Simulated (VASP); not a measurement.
Write the native input for VASP 6.6.1 that does the following.

| Property | Result |
| --- | --- |
| Task | single point |
| Functional | LDA |
| Potentials or basis | VASP PAW LDA potentials, release 64 (Ta_sv_GW, N) |
| Cutoff | 700 eV |
| k mesh | 9 × 9 × 8 |
| Occupations | gaussian, width 0.15 eV |
| Spin | no spin polarisation |
| Dipole correction | no |
| Further INCAR settings | ALGO = Normal; EDIFF = 1e-06; NBANDS = 56 |

The structure of Ta2N lies in POSCAR:

```
Ta2N
1.0
    5.3763138840      0.0000000000      0.0000000000
   -2.6881569420      4.6560244023      0.0000000000
    0.0000000000      0.0000000000      4.6193288891
Ta N
6 3
Direct
    0.7147405334      0.7147405334      0.7526041962
    0.0000000000      0.2852594666      0.7526041962
    0.2852594666      0.0000000000      0.7526041962
    0.2852594666      0.2852594666      0.2473958038
    0.0000000000      0.7147405334      0.2473958038
    0.7147405334      0.0000000000      0.2473958038
    0.6666666667      0.3333333333      0.5000000000
    0.3333333333      0.6666666667      0.5000000000
    0.0000000000      0.0000000000      0.0000000000
```

This cell differs from its parent crystal: atoms shifted along a free coordinate, c/a of the conventional cell at fixed volume 0.8592.

These files were run (other wordings do the same):

INCAR

```
PREC = Accurate
ENCUT = 700
EDIFF = 1E-6
ISMEAR = 0
SIGMA = 0.15
LREAL = False
LASPH = True
NELM = 120
ALGO = Normal
ISIF = 2
LWAVE = False
LCHARG = False
NBANDS = 56
GGA_COMPAT = False
```

KPOINTS

```
regular mesh
0
Gamma
  9 9 8
```

Potentials or basis: VASP PAW LDA potentials, release 64 (Ta_sv_GW, N).

Launch:

```sh
$ cat potpaw_LDA.64/Ta_sv_GW/POTCAR potpaw_LDA.64/N/POTCAR > POTCAR
$ mpirun -np 1 vasp_std > vasp.out
```

It gave:

```json
{"Pressure": "28.6 GPa", "Largest force": "9.621 eV/Å", "Band gap on the k mesh": "zero (an odd number of electrons rules out a gap without spin polarisation)"}
```

Caveat: the stress differs along the axes, from 23 to 40 GPa; spin-orbit coupling is left out, which moves the levels of the heavy elements; forces of over 1 eV/Å act on the atoms, so gaps and moduli don't describe the material at rest.

Wall time 14 min on 1 thread of AMD EPYC 7R43 64-Core Processor (Zen 3) (shared host), peak memory 0.62 GiB.
